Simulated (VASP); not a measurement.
Input of a VASP 6.6.1 run:

Contents of INCAR:

```
ALGO     = Normal         # electronic algorithm
EDIFF    = 1E-7           # SCF threshold, eV
ENCUT    = 520            # plane-wave cutoff, eV
GGA      = PE             # functional
ISIF     = 2              # what is computed and relaxed
ISMEAR   = 0              # smearing method
LASPH    = T              # aspherical terms in the spheres
LCHARG   = F              # write CHGCAR
LREAL    = F              # projectors in reciprocal space
LWAVE    = F              # write WAVECAR
NBANDS   = 38             # bands
NELM     = 60             # most SCF steps
PREC     = Accurate       # precision mode
SIGMA    = 0.1            # smearing width, eV
```

The input KPOINTS:

```
k-points
0
Gamma
  6 6 12
```

The input POSCAR:

```
Y3NbO2
1.0
    6.5517168834      0.0000000000      0.0000000000
   -3.2758584417      5.6739532594      0.0000000000
    0.0000000000      0.0000000000      2.9469472593
Y Nb O
3 1 2
Direct
    0.5000000000      0.0000000000      0.5000000000
    0.0000000000      0.5000000000      0.5000000000
    0.5000000000      0.5000000000      0.5000000000
    0.0000000000      0.0000000000      0.0000000000
    0.3333333333      0.6666666667      0.0000000000
    0.6666666667      0.3333333333      0.0000000000
```

Potentials or basis: VASP PAW PBE potentials, release 64 (Y_sv, Nb_sv, O).

Run with:

```bash
$ cat potpaw_PBE.64/Y_sv/POTCAR potpaw_PBE.64/Nb_sv/POTCAR potpaw_PBE.64/O/POTCAR > POTCAR
$ mpirun -np 1 vasp_std > vasp.out
```

Question: What does it give for the pressure?

Answer: -0.1 GPa.

Question: What does it give for the band gap on the k mesh?

Answer: Zero (bands 29 and 30 overlap by 1.01 eV).

The PBE single point behind this (6 atoms in its input) took 2.4 min of wall time on one MPI rank of Intel Xeon 6975P-C (Granite Rapids). The host was shared, so the time is rough.
